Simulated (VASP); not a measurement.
Input of a VASP 6.6.1 run:

INCAR

```
SYSTEM = Ga32SnP31
  ALGO = Normal
  EDIFF = 1E-6
  ENCUT = 400
  GGA = PS
  GGA_COMPAT = .False.
  ISIF = 2
  ISMEAR = -1
  ISYM = 0
  LASPH = .True.
  LCHARG = .False.
  LREAL = Auto
  LWAVE = .False.
  NBANDS = 330
  NELECT = 586.0
  NELM = 120
  PREC = Accurate
  SIGMA = 0.05
```

File KPOINTS:

```
Automatic mesh
0
Gamma
  1 1 1
  0.25 0.25 0.25
```

POSCAR

```
Ga32SnP31
1.0
   10.8769760000      0.0000000000      0.0000000000
    0.0000000000     10.8769760000      0.0000000000
    0.0000000000      0.0000000000     10.8769760000
Ga P Sn
32 31 1
Direct
    0.9997200000      0.9993320000      0.9996120000
    0.0015420000      0.0011760000      0.5004800000
    0.0015610000      0.5001880000      0.0014320000
    0.9998740000      0.4998070000      0.5000960000
    0.5006360000      0.0011480000      0.0014250000
    0.5002540000      0.9995030000      0.5001060000
    0.5002550000      0.4998060000      0.9997750000
    0.4933070000      0.4928470000      0.4931980000
    0.2504470000      0.2500020000      0.0000470000
    0.2490930000      0.2486530000      0.5005200000
    0.2480690000      0.7496690000      0.0018290000
    0.2507880000      0.7498310000      0.5001030000
    0.7501000000      0.2476430000      0.0017780000
    0.7502730000      0.2503980000      0.5001190000
    0.7496790000      0.7492790000      0.9989080000
    0.7574160000      0.7569790000      0.4918050000
    0.2503750000      0.9997500000      0.2502930000
    0.2478830000      0.0016560000      0.7499330000
    0.2489660000      0.5004040000      0.2489250000
    0.2507390000      0.4998430000      0.7501040000
    0.7500260000      0.0016370000      0.2478700000
    0.7496530000      0.9986580000      0.7494970000
    0.7502260000      0.4998700000      0.2506490000
    0.7572580000      0.4917530000      0.7572120000
    0.0002000000      0.2500190000      0.2502660000
    0.0018790000      0.2477060000      0.7499430000
    0.0018980000      0.7497320000      0.2478560000
    0.9991330000      0.7492720000      0.7495410000
    0.5006550000      0.2486970000      0.2488860000
    0.5002880000      0.2503430000      0.7501320000
    0.5003020000      0.7498350000      0.2506620000
    0.4918280000      0.7570490000      0.7571880000
    0.1249000000      0.1244760000      0.1247750000
    0.1250820000      0.1248990000      0.6243310000
    0.1251130000      0.6241510000      0.1250210000
    0.1251730000      0.6246170000      0.6248810000
    0.6244740000      0.1248500000      0.1249970000
    0.6250270000      0.1247910000      0.6248760000
    0.6250420000      0.6246430000      0.1250350000
    0.3749690000      0.3746940000      0.1252520000
    0.3723010000      0.3718730000      0.6241260000
    0.3749050000      0.8747890000      0.1249490000
    0.3713420000      0.8785470000      0.6258760000
    0.8751800000      0.3745070000      0.1249200000
    0.8787420000      0.3711570000      0.6258980000
    0.8747340000      0.8744530000      0.1243200000
    0.8777550000      0.8773420000      0.6236300000
    0.3750550000      0.1249660000      0.3748890000
    0.3748700000      0.1246410000      0.8750550000
    0.3723340000      0.6238350000      0.3721830000
    0.3714550000      0.6255870000      0.8787080000
    0.8752090000      0.1246560000      0.3747680000
    0.8747910000      0.1240300000      0.8746500000
    0.8788380000      0.6255840000      0.3712950000
    0.8777770000      0.6233840000      0.8776130000
    0.1253420000      0.3746620000      0.3748880000
    0.1250440000      0.3744850000      0.8750590000
    0.1250210000      0.8747830000      0.3747780000
    0.1244470000      0.8744000000      0.8747010000
    0.6242320000      0.3718890000      0.3722010000
    0.6259830000      0.3710760000      0.8786900000
    0.6260380000      0.8784540000      0.3713150000
    0.6237480000      0.8773370000      0.8775880000
    0.6256230000      0.6254630000      0.6255670000
```

Potentials or basis: VASP PAW PBE potentials, release 64 (Ga_d, P, Sn_d).

The run is started by

```bash
$ cat potpaw_PBE.64/Ga_d/POTCAR potpaw_PBE.64/P/POTCAR potpaw_PBE.64/Sn_d/POTCAR > POTCAR
$ mpirun -np 1 vasp_std > vasp.out
```

(1) Predict the largest force.

Results:

(1) 0.066 eV/Å.

Caveat: the cell carries a net charge on a neutralising background, which shifts energy and pressure; the PAW data sets were made with another functional, which shifts forces and pressure a little.

Cost: the PBEsol single point behind this (64 atoms in its input) took 94 min of wall time on one MPI rank of Intel Xeon 8259CL. The host was shared with other jobs.
